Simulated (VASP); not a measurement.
# Mg7Cr16O32 (a cell with a defect) in VASP: single point with PBE+U

Aim: the single point of Mg7Cr16O32 (a cell with a defect) with PBE+U.

All numbers are computed with VASP 6.6.1; they aren't measurements. Logs are shortened: lines on timing, memory, paths and dates and some standing lists are left out, and cuts for length are marked.

**1. The cell of the first run**

The cell holds a defect, 55 atoms: a = 8.511 Å, b = 8.511 Å, c = 8.511 Å, α = 90.00°, β = 90.00°, γ = 90.00°.

**2. Single point, PBE+U, collinear spin, antiferromagnetic start**

File INCAR:

```
SYSTEM = Mg7Cr16O32
ALGO = Normal
EDIFF = 1E-6
ENCUT = 520
GGA = PE
GGA_COMPAT = .FALSE.
ISIF = 2
ISMEAR = 0
ISPIN = 2
LASPH = .TRUE.
LCHARG = .TRUE.
LDAU = .TRUE.
LDAUJ = 0 0 0
LDAUL = -1 2 -1
LDAUPRINT = 1
LDAUTYPE = 2
LDAUU = 0 3.7 0
LELF = .TRUE.
LMAXMIX = 4
LORBIT = 11
LREAL = Auto
LVHAR = .TRUE.
LWAVE = .FALSE.
MAGMOM = 0 0 0 0 0 0 0 3 3 3 3 -3 -3 -3 -3 3 3 3 3 -3 -3 -3 -3 0 0 0 0 0 0 0 0 0 0 0 0 0 0 0 0 0 0 0 0 0 0 0 0 0 0 0 0 0 0 0 0
NBANDS = 236
NELECT = 400.0
NELM = 200
PREC = Accurate
SIGMA = 0.02
```

File KPOINTS:

```
k-points
0
G
  1 1 1
  0 0 0
```

File POSCAR:

```
Mg7Cr16O32
1.0
    8.5106352000      0.0000000000      0.0000000000
    0.0000000000      8.5106352000      0.0000000000
    0.0000000000      0.0000000000      8.5106352000
Mg Cr O
7 16 32
Direct
    0.4955916804      0.4955916804      0.0034459238
    0.4955688854      0.0032345412      0.4953753628
    0.0032345412      0.4955688854      0.4953753628
    0.0955329398      0.0955329398      0.0962140875
    0.7531424916      0.7531424916      0.2479463578
    0.7531763317      0.2480968753      0.7532406042
    0.2480968753      0.7531763317      0.7532406042
    0.6251619151      0.6251619151      0.6251852976
    0.1246298279      0.1246298279      0.6225256841
    0.1246087954      0.6225762091      0.1244535778
    0.6225762091      0.1246087954      0.1244535778
    0.6228163792      0.3763690870      0.3764413495
    0.1246052704      0.8727950177      0.3778176275
    0.1251542306      0.3777239800      0.8726334551
    0.6273151033      0.8736475980      0.8735565355
    0.3761621694      0.3761621694      0.6230074343
    0.8737663906      0.8737663906      0.6271637633
    0.8724455726      0.3778548750      0.1248399179
    0.3778548750      0.8724455726      0.1248399179
    0.3763690870      0.6228163792      0.3764413495
    0.8727950177      0.1246052704      0.3778176275
    0.8736475980      0.6273151033      0.8735565355
    0.3777239800      0.1251542306      0.8726334551
    0.8562477217      0.8562477217      0.8571940670
    0.3641801026      0.3641801026      0.8632718742
    0.3638431124      0.8625829715      0.3647383453
    0.8625829715      0.3638431124      0.3647383453
    0.3868294108      0.6160094842      0.6169983646
    0.8861644076      0.1127859411      0.6163732644
    0.8859382200      0.6157556841      0.1133937688
    0.3847826776      0.1039286703      0.1048867657
    0.6338605607      0.6338605607      0.8646356972
    0.1422977218      0.1422977218      0.8663788104
    0.1373059675      0.6339759458      0.3635830848
    0.6339759458      0.1373059675      0.3635830848
    0.6160094842      0.3868294108      0.6169983646
    0.1127859411      0.8861644076      0.6163732644
    0.1039286703      0.3847826776      0.1048867657
    0.6157556841      0.8859382200      0.1133937688
    0.8639109570      0.6342776859      0.6333470855
    0.3627723345      0.1372246574      0.6330841204
    0.3628101696      0.6337002907      0.1365859272
    0.8655724076      0.1421759918      0.1416186890
    0.3953530989      0.3953530989      0.3945004011
    0.8850768272      0.8850768272      0.3869639484
    0.8855250898      0.3874486360      0.8846438395
    0.3874486360      0.8855250898      0.8846438395
    0.6342776859      0.8639109570      0.6333470855
    0.1372246574      0.3627723345      0.6330841204
    0.1421759918      0.8655724076      0.1416186890
    0.6337002907      0.3628101696      0.1365859272
    0.6165026319      0.6165026319      0.3861984356
    0.1042321729      0.1042321729      0.3832931295
    0.1127680810      0.6155178640      0.8850926897
    0.6155178640      0.1127680810      0.8850926897
```

Potentials or basis: VASP PAW PBE potentials, release 64 (Mg, Cr_pv, O).

Launch:

```console
cat potpaw_PBE.64/Mg/POTCAR potpaw_PBE.64/Cr_pv/POTCAR potpaw_PBE.64/O/POTCAR > POTCAR
mpirun -np 1 vasp_gam > vasp.out
```

OUTCAR:

```text
SYSTEM = Mg7Cr16O32
   EDIFF = 1E-6
   ENCUT = 520
   GGA = PE
   ISIF = 2
   ISMEAR = 0
   ISPIN = 2
   LASPH = .TRUE.
   LORBIT = 11
   LREAL = Auto
   NELECT = 400.0
   NELM = 200
   PREC = Accurate

 ion  position               nearest neighbor table
   1  0.496  0.496  0.003-  25 1.98  42 1.99  51 1.99  32 2.04
   2  0.496  0.003  0.495-  26 1.98  35 1.99  41 1.99  48 2.04
   3  0.003  0.496  0.495-  27 1.98  34 1.99  49 1.99  40 2.04
   4  0.096  0.096  0.096-  43 2.03  50 2.03  33 2.04  53 2.45  38 2.46  31 2.46  13 3.07  21 3.07
                            19 3.07  18 3.07  14 3.07  23 3.07
   5  0.753  0.753  0.248-  45 1.98  39 1.99  30 1.99  52 2.02
   6  0.753  0.248  0.753-  46 1.98  55 1.99  29 1.99  36 2.03
   7  0.248  0.753  0.753-  47 1.98  54 1.99  37 1.99  28 2.03
   8  0.625  0.625  0.625-  28 2.03  36 2.03  40 2.03  48 2.03  52 2.04  32 2.04  15 2.99  22 2.99
                            17 2.99  20 2.99  12 2.99  16 3.00
   9  0.125  0.125  0.623-  41 2.03  49 2.03  29 2.03  37 2.03  53 2.05  33 2.09  13 2.99  21 2.99
                            17 3.02  16 3.03  14 3.03  23 3.03
  10  0.125  0.623  0.124-  42 2.03  30 2.03  38 2.04  34 2.04  54 2.04  50 2.08  14 2.99  18 2.99
                            22 3.02  19 3.03  13 3.03  20 3.03
  11  0.623  0.125  0.124-  51 2.03  39 2.03  31 2.04  35 2.04  55 2.04  43 2.08  23 2.99  19 2.99
                            15 3.02  18 3.03  21 3.03  12 3.03
  12  0.623  0.376  0.376-  44 1.95  35 2.04  27 2.05  52 2.05  51 2.05  36 2.05  20 2.97  16 2.97
[... 8 lines left out ...]
                             8 3.00  14 3.01  23 3.01   9 3.03
  17  0.874  0.874  0.627-  24 1.97  29 2.04  37 2.04  40 2.04  48 2.04  45 2.05  15 2.97  22 2.97
                             8 2.99  21 3.01  13 3.01   9 3.02
  18  0.872  0.378  0.125-  38 1.98  43 2.01  30 2.03  51 2.04  27 2.05  46 2.05  10 2.99  22 3.01
                            12 3.02  11 3.03  14 3.04  21 3.05   4 3.07
  19  0.378  0.872  0.125-  31 1.98  50 2.01  39 2.03  42 2.04  26 2.05  47 2.05  11 2.99  15 3.01
                            20 3.02  10 3.03  23 3.04  13 3.05   4 3.07
  20  0.376  0.623  0.376-  44 1.95  34 2.04  26 2.05  52 2.05  42 2.05  28 2.05  12 2.97  16 2.97
                             8 2.99  19 3.02  13 3.02  10 3.03
  21  0.873  0.125  0.378-  53 1.98  43 2.02  29 2.04  35 2.04  27 2.04  45 2.04   9 2.99  17 3.01
                            12 3.02  11 3.03  13 3.03  18 3.05   4 3.07
  22  0.874  0.627  0.874-  24 1.96  54 2.04  32 2.04  46 2.05  30 2.05  40 2.05  15 2.96  17 2.97
                             8 2.99  18 3.01  14 3.02  10 3.02
  23  0.378  0.125  0.873-  31 1.99  33 2.01  55 2.03  25 2.04  47 2.04  41 2.05  11 2.99  16 3.01
                            15 3.02   9 3.03  19 3.04  14 3.04   4 3.07
  24  0.856  0.856  0.857-  15 1.96  22 1.96  17 1.97
  25  0.364  0.364  0.863-   1 1.98  14 2.04  23 2.04  16 2.05
  26  0.364  0.863  0.365-   2 1.98  13 2.04  20 2.05  19 2.05
  27  0.863  0.364  0.365-   3 1.98  21 2.04  12 2.05  18 2.05
  28  0.387  0.616  0.617-   7 2.03   8 2.03  16 2.04  20 2.05
  29  0.886  0.113  0.616-   6 1.99   9 2.03  21 2.04  17 2.04
  30  0.886  0.616  0.113-   5 1.99  18 2.03  10 2.03  22 2.05
[... 11 lines left out ...]
  42  0.363  0.634  0.137-   1 1.99  10 2.03  19 2.04  20 2.05
  43  0.866  0.142  0.142-  18 2.01  21 2.02   4 2.03  11 2.08
  44  0.395  0.395  0.395-  12 1.95  20 1.95  16 1.96
  45  0.885  0.885  0.387-   5 1.98  13 2.04  21 2.04  17 2.05
  46  0.886  0.387  0.885-   6 1.98  14 2.04  22 2.05  18 2.05
  47  0.387  0.886  0.885-   7 1.98  23 2.04  15 2.05  19 2.05
  48  0.634  0.864  0.633-   8 2.03  17 2.04   2 2.04  15 2.05
  49  0.137  0.363  0.633-   3 1.99   9 2.03  16 2.04  14 2.05
  50  0.142  0.866  0.142-  19 2.01  13 2.02   4 2.03  10 2.08
  51  0.634  0.363  0.137-   1 1.99  11 2.03  18 2.04  12 2.05
  52  0.617  0.617  0.386-   5 2.02   8 2.04  12 2.05  20 2.05
  53  0.104  0.104  0.383-  13 1.98  21 1.98   9 2.05   4 2.45
  54  0.113  0.616  0.885-   7 1.99  14 2.03  22 2.04  10 2.04
  55  0.616  0.113  0.885-   6 1.99  23 2.03  15 2.04  11 2.04

  LATTYP: Found a simple cubic cell.
 ALAT       =     8.5106352000

  Lattice vectors:

 A1 = (   8.5106352000,   0.0000000000,   0.0000000000)
 A2 = (   0.0000000000,   8.5106352000,   0.0000000000)
 A3 = (   0.0000000000,   0.0000000000,   8.5106352000)

Analysis of symmetry for initial positions (statically):
=====================================================================
[... 265 lines left out ...]
atom =   8  type =  2  l = 2

 onsite density matrix

spin component  1
[... 512 lines left out ...]
  o =  0.0453  v = -0.3209 -0.6559 -0.0098 -0.6828  0.0219  0.0000  0.0000  0.0000  0.0000  0.0000      0.0000  0.0000  0.0000  0.0000  0.0000  0.0000  0.0000  0.0000  0.0000  0.0000
  o =  0.0459  v =  0.8808 -0.4644 -0.0794  0.0342  0.0320  0.0000  0.0000  0.0000  0.0000  0.0000      0.0000  0.0000  0.0000  0.0000  0.0000  0.0000  0.0000  0.0000  0.0000  0.0000
  o =  0.0506  v =  0.3433  0.5905  0.0457 -0.7288  0.0122  0.0000  0.0000  0.0000  0.0000  0.0000      0.0000  0.0000  0.0000  0.0000  0.0000  0.0000  0.0000  0.0000  0.0000  0.0000
  o =  0.2077  v =  0.0018  0.0091 -0.4139 -0.0329 -0.9097  0.0000  0.0000  0.0000  0.0000  0.0000      0.0000  0.0000  0.0000  0.0000  0.0000  0.0000  0.0000  0.0000  0.0000  0.0000
  o =  0.2223  v = -0.0572  0.0734 -0.9056 -0.0174  0.4133  0.0000  0.0000  0.0000  0.0000  0.0000      0.0000  0.0000  0.0000  0.0000  0.0000  0.0000  0.0000  0.0000  0.0000  0.0000
  o =  0.2839  v =  0.0000  0.0000  0.0000  0.0000  0.0000 -0.0130  0.0080  0.2237  0.0323  0.9740      0.0000  0.0000  0.0000  0.0000  0.0000  0.0000  0.0000  0.0000  0.0000  0.0000
  o =  0.3150  v =  0.0000  0.0000  0.0000  0.0000  0.0000  0.0388 -0.0612  0.9719  0.0222 -0.2230      0.0000  0.0000  0.0000  0.0000  0.0000  0.0000  0.0000  0.0000  0.0000  0.0000
  o =  0.9484  v =  0.0000  0.0000  0.0000  0.0000  0.0000 -0.2699 -0.4989  0.0043 -0.8231  0.0268      0.0000  0.0000  0.0000  0.0000  0.0000  0.0000  0.0000  0.0000  0.0000  0.0000
  o =  0.9500  v =  0.0000  0.0000  0.0000  0.0000  0.0000  0.7114 -0.6761 -0.0693  0.1770  0.0251      0.0000  0.0000  0.0000  0.0000  0.0000  0.0000  0.0000  0.0000  0.0000  0.0000
  o =  0.9540  v =  0.0000  0.0000  0.0000  0.0000  0.0000  0.6476  0.5386  0.0242 -0.5382  0.0166      0.0000  0.0000  0.0000  0.0000  0.0000  0.0000  0.0000  0.0000  0.0000  0.0000

 number of electron     400.0000087 magnetization       0.0000421

 Free energy of the ion-electron system (eV)
  ---------------------------------------------------
  ext. energy  EPLUGINS =         0.00000000
  ---------------------------------------------------
  free energy    TOTEN  =      -398.02604876 eV

  energy without entropy =     -398.02604876  energy(sigma->0) =     -398.02604876

 E-fermi :   4.0413     XC(G=0): -10.8168

 val. band max:        3.9284378450   @ k =   0.0000   0.0000   0.0000
 cond. band min:       6.6204644897   @ k =   0.0000   0.0000   0.0000
 fundamental gap:      2.6920266447
 Fermi energy:         4.0412822381

 spin component 1

 k-point     1 :       0.0000    0.0000    0.0000
  band No.  band energies     occupation
      1     -39.9424      1.00000
      2     -39.9303      1.00000
      3     -39.9215      1.00000
      4     -39.9167      1.00000
      5     -39.8747      1.00000
      6     -39.8563      1.00000
[... 204 lines left out ...]
    211       7.6318      0.00000
    212       7.6768      0.00000
 Fermi energy:         4.0412822381

 spin component 2

 k-point     1 :       0.0000    0.0000    0.0000
  band No.  band energies     occupation
      1     -39.7323      1.00000
      2     -39.7006      1.00000
      3     -39.6891      1.00000
      4     -39.6733      1.00000
      5     -39.6554      1.00000
      6     -39.6545      1.00000
[... 204 lines left out ...]
    211       7.8054      0.00000
    212       7.8545      0.00000
 [bands above 212 left out]

------------------------ aborting loop because EDIFF is reached ----------------------------------------

  FORCE on cell =-STRESS in cart. coord.  units (eV):
  Direction    XX          YY          ZZ          XY          YZ          ZX
  --------------------------------------------------------------------------------------
  -------------------------------------------------------------------------------------
  Total       15.1385930     15.1385930     10.9478422      0.5479540      0.3587391      0.3585568
  in kB       39.3468681     39.3468681     28.4546459      1.4241927      0.9324023      0.9319286
  external PRESSURE =      35.7161274 kB  Pullay stress =       0.0000000 kB

 VOLUME and BASIS-vectors are now :
 -----------------------------------------------------------------------------
  energy-cutoff  :      520.00
  volume of cell :      616.43
      direct lattice vectors                 reciprocal lattice vectors
     8.510635200  0.000000000  0.000000000     0.117500043  0.000000000  0.000000000
     0.000000000  8.510635200  0.000000000     0.000000000  0.117500043  0.000000000
     0.000000000  0.000000000  8.510635200     0.000000000  0.000000000  0.117500043

 POSITION                                       TOTAL-FORCE (eV/Angst)
 -----------------------------------------------------------------------------------
      4.21780      4.21780      0.02933        -0.001085     -0.001085     -0.021580
      4.21761      0.02753      4.21596         0.000491     -0.013850      0.000193
      0.02753      4.21761      4.21596        -0.013850      0.000491      0.000193
      0.81305      0.81305      0.81884         0.280003      0.280003      0.279771
      6.40972      6.40972      2.11018         0.007079      0.007079     -0.010932
      6.41001      2.11146      6.41056         0.009749     -0.008576      0.002029
[... 47 lines left out ...]
      0.95973      5.23845      7.53270         0.121640      0.106723     -0.116154
      5.23845      0.95973      7.53270         0.106723      0.121640     -0.116154
 -----------------------------------------------------------------------------------
    total drift:                                0.008336      0.008336      0.003923

  FREE ENERGIE OF THE ION-ELECTRON SYSTEM (eV)
  ---------------------------------------------------
  free  energy   TOTEN  =      -398.0260487551 eV

  energy  without entropy=     -398.0260487551  energy(sigma->0) =     -398.02604876

 total charge

# of ion       s       p       d       tot
------------------------------------------
    1        0.156   0.169   0.070   0.395
    2        0.155   0.169   0.069   0.393
    3        0.155   0.169   0.069   0.393
    4        0.123   0.144   0.056   0.323
    5        0.156   0.171   0.070   0.397
    6        0.156   0.170   0.070   0.396
[... 47 lines left out ...]
   54        1.549   3.525   0.000   5.074
   55        1.549   3.525   0.000   5.074
--------------------------------------------------
tot         55.369 214.977  64.144 334.490

 magnetization (x)

# of ion       s       p       d       tot
------------------------------------------
    1        0.000   0.000   0.000   0.000
    2        0.000   0.000   0.000   0.000
    3        0.000   0.000   0.000   0.000
    4       -0.002  -0.001  -0.001  -0.004
    5        0.000   0.000   0.000   0.000
    6        0.000   0.000  -0.000   0.000
[... 47 lines left out ...]
   54        0.001   0.003   0.000   0.004
   55        0.001   0.003   0.000   0.004
--------------------------------------------------
tot         -0.008  -0.007   0.013  -0.002
```

It took 11 min on 1 thread of AMD EPYC 7R13 (Zen 3), shared host; peak memory 0.77 GiB.

What came out:

```yaml
Free_energy: -398.0260 eV
Largest_force: 0.485 eV/Å
Net_moment: 0.00 μB per cell
Site_moments: Mg +0.00, -0.00 (each value once); Cr +2.93, -2.92, +2.91, +2.92 (each value once); O +0.01, +0.00, -0.01, -0.00 (each value once) μB
Valence_electrons_inside_the_program's_atomic_spheres: Mg 0.40, 0.39, 0.32 (each value once); Cr 10.59, 10.55, 10.62, 10.63, 10.61 (each value once); O 5.04, 5.08, 5.07, 5.06, 5.05 (each value once)
```

Forces in eV/Å, atoms in the order of the input:
```
Mg  -0.001 -0.001 -0.022
Mg   0.000 -0.014  0.000
Mg  -0.014  0.000  0.000
Mg   0.280  0.280  0.280
Mg   0.007  0.007 -0.011
Mg   0.010 -0.009  0.002
Mg  -0.009  0.010  0.002
Cr   0.000  0.000  0.001
Cr   0.000  0.000  0.053
Cr  -0.002  0.059  0.006
Cr   0.059 -0.002  0.006
Cr   0.081 -0.017 -0.016
Cr  -0.001 -0.054  0.015
Cr  -0.009  0.016 -0.044
Cr  -0.095  0.009  0.014
Cr  -0.012 -0.012  0.067
Cr   0.010  0.010 -0.077
Cr  -0.048  0.015 -0.003
Cr   0.015 -0.048 -0.003
Cr  -0.017  0.081 -0.016
Cr  -0.054 -0.001  0.015
Cr   0.009 -0.095  0.014
Cr   0.016 -0.009 -0.044
O    0.124  0.124  0.106
O    0.125  0.125  0.072
O    0.124  0.077  0.113
O    0.077  0.124  0.113
O   -0.136  0.132  0.123
O   -0.128  0.127  0.097
O   -0.127  0.110  0.117
O   -0.196  0.127  0.114
O   -0.147 -0.147  0.115
O   -0.124 -0.124  0.092
O   -0.134 -0.101  0.123
O   -0.101 -0.134  0.123
O    0.132 -0.136  0.123
O    0.127 -0.128  0.097
O    0.127 -0.196  0.114
O    0.110 -0.127  0.117
O    0.122 -0.147 -0.137
O    0.133 -0.135 -0.093
O    0.131 -0.099 -0.122
O    0.097 -0.123 -0.118
O   -0.157 -0.157 -0.142
O   -0.145 -0.145 -0.091
O   -0.147 -0.093 -0.138
O   -0.093 -0.147 -0.138
O   -0.147  0.122 -0.137
O   -0.135  0.133 -0.093
O   -0.123  0.097 -0.118
O   -0.099  0.131 -0.122
O    0.130  0.130 -0.132
O    0.126  0.126 -0.184
O    0.122  0.107 -0.116
O    0.107  0.122 -0.116
```

Eigenvalues of the final occupation matrices:
| site | spin | trace | eigenvalues |
| --- | --- | --- | --- |
| site 8 d | 1 | 3.44 | 0.29 0.30 0.95 0.95 0.95 |
| site 8 d | 2 | 0.56 | 0.05 0.05 0.05 0.21 0.21 |
| site 9 d | 1 | 3.43 | 0.29 0.29 0.95 0.95 0.95 |
| site 9 d | 2 | 0.54 | 0.04 0.05 0.05 0.20 0.21 |
| site 10 d | 1 | 3.43 | 0.28 0.29 0.95 0.95 0.95 |
| site 10 d | 2 | 0.54 | 0.04 0.04 0.05 0.20 0.21 |
| site 11 d | 1 | 3.43 | 0.28 0.29 0.95 0.95 0.95 |
| site 11 d | 2 | 0.54 | 0.04 0.04 0.05 0.20 0.21 |
| site 12 d | 1 | 0.57 | 0.04 0.05 0.06 0.19 0.23 |
| site 12 d | 2 | 3.45 | 0.28 0.32 0.95 0.95 0.95 |
| site 13 d | 1 | 0.57 | 0.04 0.05 0.05 0.20 0.22 |
| site 13 d | 2 | 3.45 | 0.29 0.31 0.95 0.95 0.95 |

Caveat: the k points lie up to 0.74 Å⁻¹ apart; the cell carries a net charge on a neutralising background, which shifts energy and pressure; the cell is charged against a uniform background, so pressure and absolute levels hang on convention. The state reached can hang on the start; a lower one may exist.
